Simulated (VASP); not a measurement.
# Rb: single point with PBE

Rb:

```xyz
1
Lattice="-2.9347 2.9347 2.7125 2.9347 -2.9347 2.7125 2.9347 2.9347 -2.7125" Properties=species:S:1:pos:R:3 pbc="T T T"
Rb    0.0000    0.0000    0.0000
```

```
Program             : VASP 6.6.1
Task                : single point
Functional          : PBE
Potentials or basis : VASP PAW PBE potentials, release 64 (Rb_sv)
Cutoff              : 500 eV
k mesh              : 6 × 6 × 6
Occupations         : fermi-dirac, width 0.1 eV
Spin                : no spin polarisation
```

```
Pressure               : 0.0 GPa
Band gap on the k mesh : zero (an odd number of electrons rules out a gap without spin polarisation)
```

Levels at points of the mesh, in eV from the Fermi level:
```
           k point  band 2  band 3  band 4  band 5  band 6  band 7
(0.00, 0.00, 0.00)  -12.96  -12.96  -12.96   -1.94    3.40    3.81
(0.50, 0.00, 0.00)  -13.05  -12.99  -12.96    0.30    0.83    2.45
(0.50, 0.50, 0.00)  -13.05  -12.98  -12.96    0.15    0.65    2.88
(0.50, 0.50, 0.50)  -13.03  -13.03  -13.01    1.18    1.36    2.94
```

Run time: 17 s on 1 thread of Intel(R) Xeon(R) Platinum 8259CL CPU @ 2.50GHz (Skylake/Cascade Lake), on a shared host, peak memory 0.2 GiB.
